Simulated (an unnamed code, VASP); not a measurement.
**Na2Cd in VASP and in the unnamed code**

```
Na Cd
1.0
     8.28370    0.00000    0.00000
     0.00000    8.28370    0.00000
     0.00000    0.00000    3.24073
Na Cd
4 2
Direct
  0.26346 0.26346 0.00000
  0.23654 0.76346 0.50000
  0.73654 0.73654 0.00000
  0.76346 0.23654 0.50000
  0.00000 0.00000 0.00000
  0.50000 0.50000 0.50000
```

Alike in both runs: functional PBE; k mesh 6 × 6 × 12; occupations gaussian, width 0.1 eV; no spin polarisation.

The unnamed code relaxed the structure, and its values are those at the end. VASP's run is a single point on that final structure, the one shown.

|  | VASP | unnamed code |
| --- | --- | --- |
| version | VASP 6.6.1 | unnamed code |
| potentials or method | VASP PAW PBE potentials, release 64 (Na_pv, Cd) | scalar-relativistic, plane waves, PAW |
| plane-wave cutoff (eV) | 520 | 420 |
| valence electrons in the cell | 52 | 76 |

```tsv
	VASP	unnamed code	unnamed code less VASP
gap on the k mesh at the Fermi level (eV)	none	none	-
pressure (GPa)	0.0	0.0	0.00
```

A gap of «none» marks a metal or a gap that the smearing closes. The functional is the same, so the differences come from potentials, cutoffs and numerics. VASP's potentials hold 52 valence electrons a cell and the unnamed code's 76, so a difference there can come from the potentials and not from the codes.

Cost of the runs:

- unnamed code: 169 s of wall time on 1 thread of an Arm Neoverse V2, started by `dft run input.yaml --threads 1 --pin off --max-ram 2560MiB --backend cpu --events-out ev --progress --plain --runs-dir out`.

Each run was timed once on a shared host, so it is rough. The unnamed code's time covers its whole relaxation, of 6 steps. The unnamed code was a development build. These times show the scale of the cost.
